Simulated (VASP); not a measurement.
# Sb in VASP: further runs

Runs on Sb. Level: PBEsol. Tasks: electric field gradients.

Everything below comes from runs of VASP 6.6.1. Logs are shortened: lines on timing, memory, paths and dates and some standing lists are left out, and cuts for length are marked.

### Step 1. The cell of the first run

The structure is tetragonal, space group P4/mmm (No. 123). Conventional cell: a = 3.223 Å, b = 3.223 Å, c = 3.160 Å, α = 90.00°, β = 90.00°, γ = 90.00°. Sb (site symmetry 4/mmm) has 6 Sb at 3.16 to 3.22 Å within 4.2 Å.

### Step 2. Electric field gradients, PBEsol (equal xx and yy strain of +2 %)

Contents of INCAR:

```
  PREC = Accurate
  ENCUT = 400
  EDIFF = 1E-8
  ISMEAR = -1
  SIGMA = 0.08
  LREAL = F
  LASPH = T
  NELM = 120
  ALGO = Normal
  ISIF = 2
  LWAVE = F
  LCHARG = F
  GGA = PS
  LEFG = T
  NBANDS = 8
  GGA_COMPAT = F
```

Contents of KPOINTS:

```
regular mesh
0
Gamma
  12 12 12
```

Contents of POSCAR:

```
Sb
1.0
    3.2232000000      0.0000000000      0.0000000000
    0.0000000000      3.2232000000      0.0000000000
    0.0000000000      0.0000000000      3.1600000000
Sb
1
Direct
    0.0000000000      0.0000000000      0.0000000000
```

Potentials or basis: VASP PAW PBE potentials, release 64 (Sb).

Command:

```
cat potpaw_PBE.64/Sb/POTCAR > POTCAR
mpirun -np 1 vasp_std > vasp.out
```

OUTCAR:

```text
PREC = Accurate
   ENCUT = 400
   EDIFF = 1E-8
   ISMEAR = -1
   LREAL = F
   LASPH = T
   NELM = 120
   ISIF = 2
   GGA = PS

 ion  position               nearest neighbor table
   1  0.000  0.000  0.000-

  LATTYP: Found a simple tetragonal cell.
 ALAT       =     3.2232000000
 C/A-ratio  =     0.9803921569

  Lattice vectors:

 A1 = (   3.2232000000,   0.0000000000,   0.0000000000)
 A2 = (   0.0000000000,   3.2232000000,   0.0000000000)
 A3 = (   0.0000000000,   0.0000000000,   3.1600000000)

Analysis of symmetry for initial positions (statically):
=====================================================================
 Subroutine PRICEL returns:
 Original cell was already a primitive cell.

 Routine SETGRP: Setting up the symmetry group for a
 simple tetragonal supercell.

 Subroutine GETGRP returns: Found 16 space group operations
 (whereof 16 operations were pure point group operations)
 out of a pool of 16 trial point group operations.

The static configuration has the point symmetry D_4h.

Analysis of symmetry for dynamics (positions and initial velocities):
=====================================================================
 Subroutine PRICEL returns:
 Original cell was already a primitive cell.

 Routine SETGRP: Setting up the symmetry group for a
 simple tetragonal supercell.

 Subroutine GETGRP returns: Found 16 space group operations
 (whereof 16 operations were pure point group operations)
 out of a pool of 16 trial point group operations.

The dynamic configuration has the point symmetry D_4h.

 Subroutine INISYM returns: Found 16 space group operations
 (whereof 16 operations are pure point group operations),
 and found     1 'primitive' translations

----------------------------------------------------------------------------------------

                                     Primitive cell

  volume of cell :      32.8293

  direct lattice vectors                    reciprocal lattice vectors
     3.223200000  0.000000000  0.000000000     0.310250683  0.000000000  0.000000000
     0.000000000  3.223200000  0.000000000     0.000000000  0.310250683  0.000000000
     0.000000000  0.000000000  3.160000000     0.000000000  0.000000000  0.316455696
[... 119 lines left out ...]

 number of electron       5.0000000 magnetization

 Free energy of the ion-electron system (eV)
  ---------------------------------------------------
  ext. energy  EPLUGINS =         0.00000000
  ---------------------------------------------------
  free energy    TOTEN  =        -4.43940570 eV

  energy without entropy =       -4.42350916  energy(sigma->0) =       -4.43145743

 E-fermi :   5.8827     XC(G=0):  -9.3555

 val. band max:        5.8821140606   @ k =   0.2500   0.2500   0.3333
 cond. band min:       5.8838837705   @ k =   0.4167   0.0000   0.2500
 fundamental gap:      0.0017697099
 Fermi energy:         5.8827130073

 k-point     1 :       0.0000    0.0000    0.0000
  band No.  band energies     occupation
      1      -5.8702      2.00000
      2       8.6857      0.00000
      3       8.6857      0.00000
      4       9.1962      0.00000
      5      12.5771      0.00000
      6      12.7158      0.00000
      7      13.5023      0.00000
      8      22.8332      0.00000
[... 243 lines left out ...]
 k-point    24 :       0.4167    0.3333    0.0000
  band No.  band energies     occupation
      1      -2.7787      2.00000
      2       2.5242      2.00000
      3       4.1181      2.00000
      4       9.9857      0.00000
      5      11.8296      0.00000
      6      16.4550      0.00000
      7      18.6590      0.00000
      8      18.8448      0.00000

 [... further k-points ...]

------------------------ aborting loop because EDIFF is reached ----------------------------------------

  FORCE on cell =-STRESS in cart. coord.  units (eV):
  Direction    XX          YY          ZZ          XY          YZ          ZX
  --------------------------------------------------------------------------------------
  -------------------------------------------------------------------------------------
  Total       -1.3201640     -1.3201640     -1.0469826      0.0000000      0.0000000      0.0000000
  in kB      -64.4283299    -64.4283299    -51.0961819      0.0000000      0.0000000      0.0000000
  external PRESSURE =     -59.9842806 kB  Pullay stress =       0.0000000 kB

 VOLUME and BASIS-vectors are now :
 -----------------------------------------------------------------------------
  energy-cutoff  :      400.00
  volume of cell :       32.83
      direct lattice vectors                 reciprocal lattice vectors
     3.223200000  0.000000000  0.000000000     0.310250683  0.000000000  0.000000000
     0.000000000  3.223200000  0.000000000     0.000000000  0.310250683  0.000000000
     0.000000000  0.000000000  3.160000000     0.000000000  0.000000000  0.316455696

 POSITION                                       TOTAL-FORCE (eV/Angst)
 -----------------------------------------------------------------------------------
      0.00000      0.00000      0.00000         0.000000      0.000000      0.000000
 -----------------------------------------------------------------------------------
    total drift:                               -0.000000      0.000000      0.000000

  FREE ENERGIE OF THE ION-ELECTRON SYSTEM (eV)
  ---------------------------------------------------
  free  energy   TOTEN  =        -4.4394057025 eV

  energy  without entropy=       -4.4235091638  energy(sigma->0) =       -4.43145743

 Electric field gradients (V/A^2)
---------------------------------------------------------------------
 ion       V_xx      V_yy      V_zz      V_xy      V_xz      V_yz
---------------------------------------------------------------------
   1       0.681     0.681    -1.363    -0.000     0.000    -0.000
---------------------------------------------------------------------

 Electric field gradients after diagonalization (V/A^2)
 (convention: |V_zz| > |V_xx| > |V_yy|)
----------------------------------------------------------------------
 ion       V_xx      V_yy      V_zz     asymmetry (V_yy - V_xx)/ V_zz
----------------------------------------------------------------------
   1       0.681     0.681    -1.363       0.000
----------------------------------------------------------------------

           NMR quadrupolar parameters

 Cq : quadrupolar parameter    Cq=e*Q*V_zz/h
 eta: asymmetry parameters     (V_yy - V_xx)/ V_zz
 Q  : nuclear electric quadrupole moment in mb (millibarn)
----------------------------------------------------------------------
 ion       Cq(MHz)       eta       Q (mb)
----------------------------------------------------------------------
   1      -0.003       0.000       1.000
----------------------------------------------------------------------
```

stdout:

```text
POSCAR found type information on POSCAR Sb
 POSCAR found :  1 types and       1 ions
 scaLAPACK will be used
 -----------------------------------------------------------------------------
|                                                                             |
|                                                                             |
|     You enforced a specific xc type in the INCAR file but a different       |
|     I HOPE YOU KNOW WHAT YOU ARE DOING!                                     |
|                                                                             |
 -----------------------------------------------------------------------------

 LDA part: xc-table for (Slater+PW92), standard interpolation
 POSCAR, INCAR and KPOINTS ok, starting setup
 FFT: planning ... GRIDC
 FFT: planning ... GRID_SOFT
 FFT: planning ... GRID
 WAVECAR not read
 entering main loop
ion   1
```

It took 13 s on 1 thread of Intel Xeon 8481C, shared host; peak memory 0.16 GiB.

Results:

| Item | Value |
| --- | --- |
| Free energy | -4.4394 eV |
| Pressure | -6.0 GPa |
| Band gap on the k mesh | zero (an odd number of electrons rules out a gap without spin polarisation) |
| Largest electric field gradient by atom | Sb -1.4 V/Å² |

Levels at points of the mesh, in eV from the Fermi level:
| k point | band 1 | band 2 | band 3 | band 4 | band 5 | band 6 |
| --- | --- | --- | --- | --- | --- | --- |
| (0.00, 0.00, 0.00) | -11.75 | 2.80 | 2.80 | 3.31 | 6.69 | 6.83 |
| (0.50, 0.00, 0.00) | -9.74 | -4.99 | 4.45 | 4.97 | 8.72 | 10.25 |
| (0.50, 0.50, 0.00) | -7.65 | -3.20 | -3.20 | 2.38 | 6.61 | 12.20 |
| (0.00, 0.00, 0.50) | -9.51 | -5.05 | 4.64 | 4.64 | 8.76 | 10.03 |
| (0.50, 0.00, 0.50) | -7.40 | -3.29 | -3.03 | 2.42 | 6.27 | 12.04 |
| (0.50, 0.50, 0.50) | -5.11 | -1.66 | -1.38 | -1.38 | 4.85 | 4.85 |

Electric field gradients, principal values (V/Å²):
```csv
atom,least,middle,greatest (by size)
1 Sb,0.681,0.681,-1.363
```

Caveat: the cell differs from its parent crystal (equal xx and yy strain of +2 %); the cell stands under tension; without QUAD_EFG the Cq values of the log hold for a quadrupole moment of 1 mb, not for the nuclei; the PAW data sets were made with another functional, which shifts forces and pressure a little; spin-orbit coupling is left out, which moves the levels of the heavy elements; an odd number of electrons without spin polarisation forces a metal; a magnetic or distorted state may lie lower.

[end of part 1 of 2]

The gap in the log of VASP goes by the Fermi energy; the results here count the filled bands.